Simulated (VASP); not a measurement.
# Nb (I4_1/amd) in VASP: single point with PBE

Aim: the single point of Nb with PBE.

Program: VASP 6.6.1. These are calculated values, not measurements. Logs are shortened: lines on timing, memory, paths and dates and some standing lists are left out, and cuts for length are marked.

## Step 1: The cell of the first run

It takes space group I4_1/amd (No. 141, tetragonal). The conventional cell has a = 4.765 Å, b = 4.765 Å, c = 2.652 Å, α = 90.00°, β = 90.00°, γ = 90.00°. Nb (site symmetry -4m2) has 10 Nb at 2.47 to 3.10 Å within 3.3 Å.

## Step 2: Single point, PBE

File INCAR:

```
SYSTEM = Nb
ALGO = Normal
EDIFF = 1E-6
ENCUT = 520
GGA = PE
ISIF = 2
ISMEAR = -1
LASPH = .TRUE.
LCHARG = .FALSE.
LREAL = .FALSE.
LWAVE = .FALSE.
NBANDS = 20
NELM = 80
PREC = Accurate
SIGMA = 0.05
```

File KPOINTS:

```
k-points
0
G
  17 17 17
  0 0 0
```

File POSCAR:

```
Nb
1.0
   -2.3824823322      2.3824823322      1.3260024298
    2.3824823322     -2.3824823322      1.3260024298
    2.3824823322      2.3824823322     -1.3260024298
Nb
2
Direct
   -0.3750000000     -0.1250000000     -0.2500000000
    0.3750000000      0.1250000000      0.2500000000
```

Potentials or basis: VASP PAW PBE potentials, release 64 (Nb_sv).

Started as:

```
$ cat potpaw_PBE.64/Nb_sv/POTCAR > POTCAR
$ mpirun -np 1 vasp_std > vasp.out
```

OUTCAR:

```text
SYSTEM = Nb
   EDIFF = 1E-6
   ENCUT = 520
   GGA = PE
   ISIF = 2
   ISMEAR = -1
   LASPH = .TRUE.
   LREAL = .FALSE.
   NELM = 80
   PREC = Accurate

 ion  position               nearest neighbor table
   1  0.625  0.875  0.750-   2 2.47   2 2.47   2 2.47   2 2.47
   2  0.375  0.125  0.250-   1 2.47   1 2.47   1 2.47   1 2.47

  LATTYP: Found a body centered tetragonal cell.
 ALAT       =     4.7649646644
 C/A-ratio  =     0.5565633843

  Lattice vectors:

 A1 = (  -2.3824823322,   2.3824823322,   1.3260024298)
 A2 = (   2.3824823322,  -2.3824823322,   1.3260024298)
 A3 = (   2.3824823322,   2.3824823322,  -1.3260024298)

Analysis of symmetry for initial positions (statically):
=====================================================================
 Subroutine PRICEL returns:
 Original cell was already a primitive cell.

 Routine SETGRP: Setting up the symmetry group for a
 body centered tetragonal supercell.

 Subroutine GETGRP returns: Found 16 space group operations
 (whereof  4 operations were pure point group operations)
 out of a pool of 16 trial point group operations.

The static configuration has the point symmetry C_2h.
 The point group associated with its full space group is D_4h.

Analysis of symmetry for dynamics (positions and initial velocities):
=====================================================================
 Subroutine PRICEL returns:
 Original cell was already a primitive cell.

 Routine SETGRP: Setting up the symmetry group for a
 body centered tetragonal supercell.

 Subroutine GETGRP returns: Found 16 space group operations
 (whereof  4 operations were pure point group operations)
 out of a pool of 16 trial point group operations.

The dynamic configuration has the point symmetry C_2h.
 The point group associated with its full space group is D_4h.

 Subroutine INISYM returns: Found 16 space group operations
 (whereof  4 operations are pure point group operations),
 and found     1 'primitive' translations

----------------------------------------------------------------------------------------

                                     Primitive cell

  volume of cell :      30.1067

  direct lattice vectors                    reciprocal lattice vectors
    -2.382482332  2.382482332  1.326002430     0.000000000  0.209865145  0.377073216
     2.382482332 -2.382482332  1.326002430     0.209865145  0.000000000  0.377073216
     2.382482332  2.382482332 -1.326002430     0.209865145  0.209865145  0.000000000

  length of vectors
     3.620873730  3.620873730  3.620873730     0.431540947  0.431540947  0.296794134

  position of ions in fractional coordinates (direct lattice)
     0.625000000  0.875000000  0.750000000
     0.375000000  0.125000000  0.250000000

  ion indices of the primitive-cell ions
   primitive index   ion index
                 1           1
                 2           2

----------------------------------------------------------------------------------------

 KPOINTS: k-points

Automatic generation of k-mesh.
 Grid dimensions read from file:
 generate k-points for:   17   17   17

 Generating k-lattice:

  Cartesian coordinates                     Fractional coordinates (reciprocal lattice)
     0.000000000  0.012345009  0.022180777     0.058823529  0.000000000  0.000000000
     0.012345009  0.000000000  0.022180777     0.000000000  0.058823529  0.000000000
     0.012345009  0.012345009  0.000000000     0.000000000  0.000000000  0.058823529

  Length of vectors
     0.025384762  0.025384762  0.017458478

  Shift w.r.t. Gamma in fractional coordinates (k-lattice)
     0.000000000  0.000000000  0.000000000

 Subroutine IBZKPT returns following result:
 ===========================================

 Found    405 irreducible k-points:

 Following reciprocal coordinates:
            Coordinates               Weight
  0.000000  0.000000  0.000000      1.000000
  0.058824  0.000000 -0.000000      8.000000
  0.117647  0.000000  0.000000      8.000000
  0.176471  0.000000  0.000000      8.000000
  0.235294  0.000000  0.000000      8.000000
  0.294118  0.000000  0.000000      8.000000
[... 16 lines left out ...]
 -0.176471  0.058824 -0.000000     16.000000
 -0.117647  0.058824  0.000000     16.000000
 [... further k-points ...]
   k-points           NKPTS =    405   k-points in BZ     NKDIM =    405   number of bands    NBANDS=     20
   number of dos      NEDOS =    301   number of ions     NIONS =      2
   total plane-waves  NPLWV =  21952
   dimension x,y,z NGX =    28 NGY =   28 NGZ =   28
   dimension x,y,z NGXF=    56 NGYF=   56 NGZF=   56
   ions per type =               2
   NGX,Y,Z   is equivalent  to a cutoff of  12.86, 12.86, 12.86 a.u.
   NGXF,Y,Z  is equivalent  to a cutoff of  25.71, 25.71, 25.71 a.u.
 SYSTEM =  Nb
   PREC   = accura    normal or accurate (medium, high low for compatibility)
   ISTART =      0    job   : 0-new  1-cont  2-samecut
   ICHARG =      2    charge: 1-file 2-atom 10-const
   ISPIN  =      1    spin polarized calculation?
   LNONCOLLINEAR =      F non collinear calculations
   LSORBIT =      F    spin-orbit coupling
   LASPH  =      T    aspherical Exc in radial PAW
   ENCUT  =  520.0 eV  38.22 Ry    6.18 a.u.   6.73  6.73  6.73*2*pi/ulx,y,z
   NELM   =     80;   NELMIN=  2; NELMDL= -5     # of ELM steps
   EDIFF  = 0.1E-05   stopping-criterion for ELM
   LREAL  =      F    real-space projection
   EDIFFG = 0.1E-04   stopping-criterion for IOM
   NSW    =      0    number of steps for IOM
   IBRION =     -1    ionic relax: 0-MD 1-quasi-New 2-CG
   NFREE  =      0    steps in history (QN), initial steepest desc. (CG)
   ISIF   =      2    stress and relaxation
   ISYM   =      2    0-nonsym 1-usesym 2-fastsym
   POTIM  = 0.5000    time-step for ionic-motion
   TEBEG  =    0.0;   TEEND  =   0.0 temperature during run
   PSTRESS=    0.0 pullay stress
   NELECT =      26.0000    total number of electrons
   NUPDOWN=      -1.0000    fix difference up-down
   EMIN   =  10.00;   EMAX   =-10.00  energy-range for DOS
   EFERMI =   0.00;   METHOD = LEGACY
   ISMEAR =    -1;   SIGMA  =   0.05  broadening in eV -4-tet -1-fermi 0-gaus
   EFERMI_NEDOS =   21; number of points for ismear=-14 and -15
   IALGO  =     38    algorithm
   IMIX   =      4    mixing-type and parameters
     AMIX     =   0.40;   BMIX     =  1.00
     AMIX_MAG =   1.60;   BMIX_MAG =  1.00
  volume/ion in A,a.u.               =      15.05       101.59
  Fermi-wavevector in a.u.,A,eV,Ry     =   1.558995  2.946073 33.068489  2.430465
  Thomas-Fermi vector in A             =   2.662418
   LORBIT       =      0    0 simple, 1 ext, 2 COOP (PROOUT), +10 PAW based schemes
   GGA     = PE    functional components
   LHFCALC =     F    Hartree Fock is set to
   AEXX    =    0.0000 exact exchange contribution
   IVDW    =     0    specifies the selected vdW correction
   LEPSILON=     F    determine dielectric tensor
   LRPA    =     F    only Hartree local field effects (RPA)
 non-spin polarized calculation
  energy-cutoff  :      520.00
  volume of cell :       30.11
 maximum number of plane-waves:       824
   NGX = 13   NGY = 13   NGZ = 13

 number of electron      25.9999998 magnetization

 Free energy of the ion-electron system (eV)
  ---------------------------------------------------
  ext. energy  EPLUGINS =         0.00000000
  ---------------------------------------------------
  free energy    TOTEN  =       -18.07750448 eV

  energy without entropy =      -18.06331691  energy(sigma->0) =      -18.07041069

 E-fermi :  14.4286     XC(G=0): -13.3857

 val. band max:       14.4173040705   @ k =  -0.4118  -0.4706   0.0588
 cond. band min:      14.4301809465   @ k =  -0.4118  -0.4118   0.2353
 fundamental gap:      0.0128768759
 Fermi energy:        14.4286140234

 k-point     1 :       0.0000    0.0000    0.0000
  band No.  band energies     occupation
      1     -40.6314      2.00000
      2     -39.5812      2.00000
      3     -17.5303      2.00000
      4     -17.5303      2.00000
      5     -15.3344      2.00000
      6     -15.2986      2.00000
[... 12 lines left out ...]
     19      23.0915      0.00000
     20      23.1133      0.00000

 k-point     2 :       0.0588    0.0000   -0.0000
  band No.  band energies     occupation
      1     -40.6157      2.00000
      2     -39.5810      2.00000
      3     -17.5253      2.00000
      4     -17.5002      2.00000
      5     -15.4062      2.00000
      6     -15.3698      2.00000
[... 12 lines left out ...]
     19      22.3562      0.00000
     20      23.3520      0.00000

 k-point     3 :       0.1176    0.0000    0.0000
  band No.  band energies     occupation
      1     -40.5701      2.00000
      2     -39.5810      2.00000
      3     -17.5110      2.00000
      4     -17.4150      2.00000
      5     -15.6101      2.00000
      6     -15.5606      2.00000
[... 12 lines left out ...]
     19      21.9741      0.00000
     20      24.1418      0.00000

 k-point     4 :       0.1765    0.0000    0.0000
  band No.  band energies     occupation
      1     -40.4990      2.00000
      2     -39.5822      2.00000
      3     -17.4887      2.00000
      4     -17.2907      2.00000
      5     -15.9218      2.00000
      6     -15.8131      2.00000
[... 12 lines left out ...]
     19      21.9014      0.00000
     20      25.3760      0.00000

 k-point     5 :       0.2353    0.0000    0.0000
  band No.  band energies     occupation
      1     -40.4095      2.00000
      2     -39.5864      2.00000
      3     -17.4611      2.00000
      4     -17.1625      2.00000
      5     -16.2807      2.00000
      6     -16.0754      2.00000
[... 12 lines left out ...]
     19      21.8161      0.00000
     20      26.5851      0.00000
[... 353 lines left out ...]
      6     -16.0306      2.00000
[... 12 lines left out ...]
     19      21.5689      0.00000
     20      25.8268      0.00000

 k-point    22 :      -0.2353    0.0588    0.0000
  band No.  band energies     occupation
      1     -40.4681      2.00000
      2     -39.6146      2.00000
      3     -17.4977      2.00000
      4     -17.1756      2.00000
      5     -15.9956      2.00000
      6     -15.7952      2.00000
[... 12 lines left out ...]
     19      21.5841      0.00000
     20      24.9165      0.00000

 k-point    23 :      -0.1765    0.0588   -0.0000
  band No.  band energies     occupation
      1     -40.5454      2.00000
      2     -39.6071      2.00000
      3     -17.5134      2.00000
      4     -17.3246      2.00000
      5     -15.6797      2.00000
      6     -15.5526      2.00000
[... 12 lines left out ...]
     19      21.3881      0.00000
     20      23.8143      0.00000

 k-point    24 :      -0.1176    0.0588    0.0000
  band No.  band energies     occupation
      1     -40.5986      2.00000
      2     -39.5992      2.00000
      3     -17.5193      2.00000
      4     -17.4449      2.00000
      5     -15.4590      2.00000
      6     -15.3665      2.00000
[... 12 lines left out ...]
     19      21.4257      0.00000
     20      23.0833      0.00000

 [... further k-points ...]

------------------------ aborting loop because EDIFF is reached ----------------------------------------

  FORCE on cell =-STRESS in cart. coord.  units (eV):
  Direction    XX          YY          ZZ          XY          YZ          ZX
  --------------------------------------------------------------------------------------
  -------------------------------------------------------------------------------------
  Total       10.3230865     10.3230865     10.2853630      0.0000000      0.0000000      0.0000000
  in kB      549.3592726    549.3592726    547.3517590      0.0000000      0.0000000      0.0000000
  external PRESSURE =     548.6901014 kB  Pullay stress =       0.0000000 kB

 VOLUME and BASIS-vectors are now :
 -----------------------------------------------------------------------------
  energy-cutoff  :      520.00
  volume of cell :       30.11
      direct lattice vectors                 reciprocal lattice vectors
    -2.382482332  2.382482332  1.326002430     0.000000000  0.209865145  0.377073216
     2.382482332 -2.382482332  1.326002430     0.209865145  0.000000000  0.377073216
     2.382482332  2.382482332 -1.326002430     0.209865145  0.209865145  0.000000000

 POSITION                                       TOTAL-FORCE (eV/Angst)
 -----------------------------------------------------------------------------------
      2.38248      1.19124      0.99450        -0.000000      0.000000     -0.000000
      0.00000      1.19124      0.33150         0.000000     -0.000000      0.000000
 -----------------------------------------------------------------------------------
    total drift:                               -0.000000      0.000000     -0.000000

  FREE ENERGIE OF THE ION-ELECTRON SYSTEM (eV)
  ---------------------------------------------------
  free  energy   TOTEN  =       -18.0775044763 eV

  energy  without entropy=      -18.0633169126  energy(sigma->0) =      -18.07041069
```

Run time: 3 min. Hardware: 1 thread of Intel Xeon Platinum 8375C at 2.90GHz (Ice Lake), shared host; peak memory 0.3 GiB.

What came out:

```yaml
Free_energy: -18.0775 eV
Pressure: 54.9 GPa
Band_gap_on_the_k_mesh: zero (bands 13 and 14 overlap by 1.65 eV)
```

Caveat: the cell stands under pressure.
